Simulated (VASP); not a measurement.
# La2O3 (P-3m1) in VASP: single point with PBE

Aim: the single point of La2O3 with PBE.

All numbers are computed with VASP 6.6.1; they aren't measurements. Logs are shortened: lines on timing, memory, paths and dates and some standing lists are left out, and cuts for length are marked.

## Step 1: The cell of the first run

The structure is trigonal, space group P-3m1 (No. 164). The conventional cell has a = 3.941 Å, b = 3.941 Å, c = 6.188 Å, α = 90.00°, β = 90.00°, γ = 120.00°. Within 3.1 Å of La (site symmetry 3m) lie 7 O at 2.37 to 2.74 Å. Within 3.2 Å of O (site symmetry 3m) lie 4 La at 2.37 to 2.46 Å and 6 O at 2.90 to 3.16 Å. O (site symmetry -3m) has 6 La at 2.74 Å and 6 O at 3.16 Å within 3.6 Å.

## Step 2: Single point, PBE

The input, INCAR:

```
PREC     = Accurate       # precision mode
ENCUT    = 600            # plane-wave cutoff, eV
EDIFF    = 1E-6           # SCF threshold, eV
ISMEAR   = 0              # smearing method
SIGMA    = 0.02           # smearing width, eV
LREAL    = False          # projectors in reciprocal space
LASPH    = True           # aspherical terms in the spheres
NELM     = 200            # most SCF steps
ALGO     = Normal         # electronic algorithm
ISIF     = 2              # what is computed and relaxed
LWAVE    = False          # write WAVECAR
LCHARG   = True           # write CHGCAR
GGA      = PE             # functional
LELF     = True           # ELF
LVHAR    = True         
NBANDS   = 28             # bands
GGA_COMPAT= False        
LMAXMIX  = 6              # l up to which the mixer works
```

The input, KPOINTS:

```
regular mesh
0
Gamma
  9 9 4
```

The input, POSCAR:

```
La2O3
1.0
    3.9405743560      0.0000000000      0.0000000000
   -1.9702871780      3.4126374978      0.0000000000
    0.0000000000      0.0000000000      6.1878350917
La O
2 3
Direct
    0.6666666667      0.3333333333      0.7526309775
    0.3333333333      0.6666666667      0.2473690225
    0.6666666667      0.3333333333      0.3546902257
    0.3333333333      0.6666666667      0.6453097743
    0.0000000000      0.0000000000      0.0000000000
```

Potentials or basis: VASP PAW PBE potentials, release 64 (La, O).

Started as:

```console
cat potpaw_PBE.64/La/POTCAR potpaw_PBE.64/O/POTCAR > POTCAR
mpirun -np 1 vasp_std > vasp.out
```

OUTCAR:

```text
PREC = Accurate
   ENCUT = 600
   EDIFF = 1E-6
   ISMEAR = 0
   LREAL = False
   LASPH = True
   NELM = 200
   ISIF = 2
   GGA = PE

 ion  position               nearest neighbor table
   1  0.667  0.333  0.753-   4 2.37   4 2.37   4 2.37   3 2.46   5 2.74   5 2.74   5 2.74
   2  0.333  0.667  0.247-   3 2.37   3 2.37   3 2.37   4 2.46   5 2.74   5 2.74   5 2.74
   3  0.667  0.333  0.355-   2 2.37   2 2.37   2 2.37   1 2.46
   4  0.333  0.667  0.645-   1 2.37   1 2.37   1 2.37   2 2.46
   5  0.000  0.000  0.000-   1 2.74   2 2.74   1 2.74   2 2.74   1 2.74   2 2.74

  LATTYP: Found a hexagonal cell.
 ALAT       =     3.9405743560
 C/A-ratio  =     1.5702876111

  Lattice vectors:

 A1 = (   3.9405743560,   0.0000000000,   0.0000000000)
 A2 = (  -1.9702871780,   3.4126374978,   0.0000000000)
 A3 = (   0.0000000000,   0.0000000000,   6.1878350917)

Analysis of symmetry for initial positions (statically):
=====================================================================
 Subroutine PRICEL returns:
 Original cell was already a primitive cell.

 Routine SETGRP: Setting up the symmetry group for a
 hexagonal supercell.

 Subroutine GETGRP returns: Found 12 space group operations
 (whereof 12 operations were pure point group operations)
 out of a pool of 24 trial point group operations.

The static configuration has the point symmetry D_3d.

Analysis of symmetry for dynamics (positions and initial velocities):
=====================================================================
 Subroutine PRICEL returns:
 Original cell was already a primitive cell.

 Routine SETGRP: Setting up the symmetry group for a
 hexagonal supercell.

 Subroutine GETGRP returns: Found 12 space group operations
 (whereof 12 operations were pure point group operations)
 out of a pool of 24 trial point group operations.

The dynamic configuration has the point symmetry D_3d.

 Subroutine INISYM returns: Found 12 space group operations
 (whereof 12 operations are pure point group operations),
 and found     1 'primitive' translations

----------------------------------------------------------------------------------------

                                     Primitive cell

  volume of cell :      83.2125

  direct lattice vectors                    reciprocal lattice vectors
     3.940574356  0.000000000  0.000000000     0.253770113  0.146514243  0.000000000
[... 93 lines left out ...]
   LREAL  =      F    real-space projection
   EDIFFG = 0.1E-04   stopping-criterion for IOM
   NSW    =      0    number of steps for IOM
   IBRION =     -1    ionic relax: 0-MD 1-quasi-New 2-CG
   NFREE  =      0    steps in history (QN), initial steepest desc. (CG)
   ISIF   =      2    stress and relaxation
   ISYM   =      2    0-nonsym 1-usesym 2-fastsym
   POTIM  = 0.5000    time-step for ionic-motion
   TEBEG  =    0.0;   TEEND  =   0.0 temperature during run
   PSTRESS=    0.0 pullay stress
   NELECT =      40.0000    total number of electrons
   NUPDOWN=      -1.0000    fix difference up-down
   EMIN   =  10.00;   EMAX   =-10.00  energy-range for DOS
   EFERMI =   0.00;   METHOD = LEGACY
   ISMEAR =     0;   SIGMA  =   0.02  broadening in eV -4-tet -1-fermi 0-gaus
   EFERMI_NEDOS =   21; number of points for ismear=-14 and -15
   IALGO  =     38    algorithm
   IMIX   =      4    mixing-type and parameters
     AMIX     =   0.40;   BMIX     =  1.00
     AMIX_MAG =   1.60;   BMIX_MAG =  1.00
  volume/ion in A,a.u.               =      16.64       112.31
  Fermi-wavevector in a.u.,A,eV,Ry     =   1.282425  2.423432 22.376335  1.644614
  Thomas-Fermi vector in A             =   2.414737
   LORBIT       =      0    0 simple, 1 ext, 2 COOP (PROOUT), +10 PAW based schemes
   GGA     = PE    functional components
   LHFCALC =     F    Hartree Fock is set to
   AEXX    =    0.0000 exact exchange contribution
   IVDW    =     0    specifies the selected vdW correction
   LEPSILON=     F    determine dielectric tensor
   LRPA    =     F    only Hartree local field effects (RPA)
 non-spin polarized calculation
 Gauss-broadening in eV      SIGMA  =   0.02
  energy-cutoff  :      600.00
  volume of cell :       83.21
 maximum number of plane-waves:      2802
   NGX = 15   NGY = 15   NGZ = 25

 number of electron      40.0000000 magnetization

 Free energy of the ion-electron system (eV)
  ---------------------------------------------------
  ext. energy  EPLUGINS =         0.00000000
  ---------------------------------------------------
  free energy    TOTEN  =       -41.83279667 eV

  energy without entropy =      -41.83279667  energy(sigma->0) =      -41.83279667

 E-fermi :   5.9796     XC(G=0): -10.3851

 val. band max:        5.7885108853   @ k =   0.4444  -0.0000   0.5000
 cond. band min:       9.6663087103   @ k =   0.3333   0.3333   0.0000
 fundamental gap:      3.8777978250
 Fermi energy:         5.9795867925

 k-point     1 :       0.0000    0.0000    0.0000
  band No.  band energies     occupation
      1     -24.0595      2.00000
      2     -23.8407      2.00000
      3     -11.0756      2.00000
      4      -9.8494      2.00000
      5      -9.3917      2.00000
      6      -7.5228      2.00000
[... 733 lines left out ...]
     27      11.1326      0.00000
     28      11.2154      0.00000

 [... further k-points ...]

------------------------ aborting loop because EDIFF is reached ----------------------------------------

  FORCE on cell =-STRESS in cart. coord.  units (eV):
  Direction    XX          YY          ZZ          XY          YZ          ZX
  --------------------------------------------------------------------------------------
  -------------------------------------------------------------------------------------
  Total       -0.2320782     -0.2320782     -0.1936651      0.0000000      0.0000000      0.0000000
  in kB       -4.4684460     -4.4684460     -3.7288385      0.0000000      0.0000000      0.0000000
  external PRESSURE =      -4.2219101 kB  Pullay stress =       0.0000000 kB

 VOLUME and BASIS-vectors are now :
 -----------------------------------------------------------------------------
  energy-cutoff  :      600.00
  volume of cell :       83.21
      direct lattice vectors                 reciprocal lattice vectors
     3.940574356  0.000000000  0.000000000     0.253770113  0.146514243  0.000000000
    -1.970287178  3.412637498  0.000000000     0.000000000  0.293028486  0.000000000
     0.000000000  0.000000000  6.187835092     0.000000000  0.000000000  0.161607410

 POSITION                                       TOTAL-FORCE (eV/Angst)
 -----------------------------------------------------------------------------------
      1.97029      1.13755      4.65716        -0.000000      0.000000     -0.015662
     -0.00000      2.27509      1.53068         0.000000     -0.000000      0.015662
      1.97029      1.13755      2.19476        -0.000000     -0.000000     -0.004910
     -0.00000      2.27509      3.99307         0.000000      0.000000      0.004910
      0.00000      0.00000      0.00000         0.000000      0.000000     -0.000000
 -----------------------------------------------------------------------------------
    total drift:                               -0.000000      0.000000     -0.000000

  FREE ENERGIE OF THE ION-ELECTRON SYSTEM (eV)
  ---------------------------------------------------
  free  energy   TOTEN  =       -41.8327966703 eV

  energy  without entropy=      -41.8327966703  energy(sigma->0) =      -41.83279667
```

OSZICAR:

```text
N       E                     dE             d eps       ncg     rms          rms(c)
DAV:   1     0.496167980269E+03    0.49617E+03   -0.16949E+04  2496   0.244E+03
DAV:   2     0.925051821489E+02   -0.40366E+03   -0.38117E+03  3216   0.363E+02
DAV:   3    -0.324053221563E+02   -0.12491E+03   -0.12075E+03  3932   0.211E+02
DAV:   4    -0.466001266027E+02   -0.14195E+02   -0.14156E+02  4028   0.756E+01
DAV:   5    -0.475329718348E+02   -0.93285E+00   -0.93204E+00  4192   0.208E+01    0.150E+01
DAV:   6    -0.418753671799E+02    0.56576E+01   -0.50339E+01  3912   0.380E+01    0.769E+00
DAV:   7    -0.418313964387E+02    0.43971E-01   -0.54275E+00  4604   0.208E+01    0.355E+00
DAV:   8    -0.418323777926E+02   -0.98135E-03   -0.59722E-01  4152   0.591E+00    0.125E+00
DAV:   9    -0.418286243441E+02    0.37534E-02   -0.98628E-02  4360   0.236E+00    0.351E-01
DAV:  10    -0.418314138163E+02   -0.27895E-02   -0.29219E-02  4200   0.104E+00    0.177E-01
DAV:  11    -0.418326465464E+02   -0.12327E-02   -0.92317E-03  4344   0.674E-01    0.131E-01
DAV:  12    -0.418327547121E+02   -0.10817E-03   -0.26269E-03  3832   0.323E-01    0.559E-02
DAV:  13    -0.418327926224E+02   -0.37910E-04   -0.11344E-03  4304   0.214E-01    0.236E-02
DAV:  14    -0.418327984571E+02   -0.58347E-05   -0.18208E-04  4096   0.947E-02    0.135E-02
DAV:  15    -0.418327962252E+02    0.22319E-05   -0.43491E-05  4216   0.445E-02    0.272E-03
DAV:  16    -0.418327966703E+02   -0.44510E-06   -0.60609E-06  3536   0.153E-02
   1 F= -.41832797E+02 E0= -.41832797E+02  d E =-.485732E-43
```

stdout:

```text
POSCAR found type information on POSCAR LaO
 POSCAR found :  2 types and       5 ions
 scaLAPACK will be used
 LDA part: xc-table for (Slater+PW92), standard interpolation
 POSCAR, INCAR and KPOINTS ok, starting setup
 FFT: planning ... GRIDC
 FFT: planning ... GRID_SOFT
 FFT: planning ... GRID
 WAVECAR not read
 entering main loop
```

It took 2.5 min on 1 thread of Intel Xeon (Emerald Rapids), shared host; peak memory 0.3 GiB.

Results:

```
Free energy            : -41.8328 eV
Pressure               : -0.4 GPa
Largest force          : 0.016 eV/Å
Band gap on the k mesh : 3.88 eV (least direct gap 3.98 eV)
```

Forces on the atoms (eV/Å):
```
La   0.000  0.000 -0.016
La   0.000  0.000  0.016
O    0.000  0.000 -0.005
O    0.000  0.000  0.005
O    0.000  0.000  0.000
```

Caveat: spin-orbit coupling is left out, which moves the levels of the heavy elements.
